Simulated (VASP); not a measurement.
Here is a VASP 6.6.1 calculation.

File POSCAR:

```
NiCl2
1.0
   -6.0001150000      0.0000000000      0.0000000000
    1.0336080000      3.3553210000      0.0000000000
    0.0000000000      0.0000000000    -17.4957780000
Ni Cl
2 4
Direct
    0.0297530000      0.7242960000      0.9031260000
    0.1506680000      0.3713750000      0.7445140000
    0.3142030000      0.3418680000      0.8845610000
    0.3796190000      0.9147530000      0.6825480000
    0.7541270000      0.0721950000      0.9480510000
    0.7551350000      0.7081520000      0.7832620000
```

INCAR.step1

```
SYSTEM = NiCl2
  PREC = Accurate
  ENCUT = 520
  ISMEAR = 0
  SIGMA = 0.1
  LREAL = .False.
  LASPH = .True.
  NELM = 150
  ISPIN = 2
  MAGMOM = 2 -2 0 0 0 0
  LMAXMIX = 4
  GGA = PE
  ALGO = Normal
  EDIFF = 1E-4
  LWAVE = .True.
  LCHARG = .False.
```

INCAR.step2

```
SYSTEM = NiCl2
  PREC = Accurate
  ENCUT = 520
  EDIFF = 1E-7
  ISMEAR = -1
  SIGMA = 0.1
  LREAL = .False.
  LASPH = .True.
  NELM = 150
  ALGO = Normal
  ISIF = 2
  LWAVE = .False.
  LCHARG = .False.
  ISPIN = 2
  MAGMOM = 2 -2 0 0 0 0
  LORBIT = 10
  LMAXMIX = 4
  METAGGA = R2SCAN
  LMIXTAU = .True.
  ISTART = 1
```

Contents of KPOINTS:

```
Automatic mesh
0
Gamma
  3 5 1
  0 0 0
```

Potentials or basis: VASP PAW PBE potentials, release 64 (Ni, Cl).

The run is started by

```bash
$ cat potpaw_PBE.64/Ni/POTCAR potpaw_PBE.64/Cl/POTCAR > POTCAR
$ cp INCAR.step1 INCAR
$ mpirun -np 1 vasp_std > vasp.out
$ cp INCAR.step2 INCAR
$ mpirun -np 1 vasp_std > vasp.out
```

Task: Estimate the site moments.

Result: Ni +1.58, -1.62; Cl +0.03, -0.13, +0.14, +0.00 μB.

Task: Predict the net moment.

Result: 0.01 μB per cell.

Task: Estimate the band gap on the k mesh.

Result: 0.71 eV (least direct gap 0.77 eV).

Task: Predict the largest force.

Result: 3.096 eV/Å.

Forces on the atoms (eV/Å):
```
Ni   1.569 -0.494 -0.017
Ni  -0.163 -0.609 -0.253
Cl   1.530 -0.147  0.909
Cl   1.612 -0.061 -0.749
Cl  -1.515  0.709 -0.062
Cl  -3.032  0.601  0.172
```

Caveat: there is no dipole correction, which matters where the two faces differ; the PAW data sets were made with another functional, which shifts forces and pressure a little.

Timing: the r2SCAN single point behind this (6 atoms in its input) needed 25 min of wall time on one MPI rank of AMD EPYC 9R14 (Zen 4). The host was shared with other jobs.
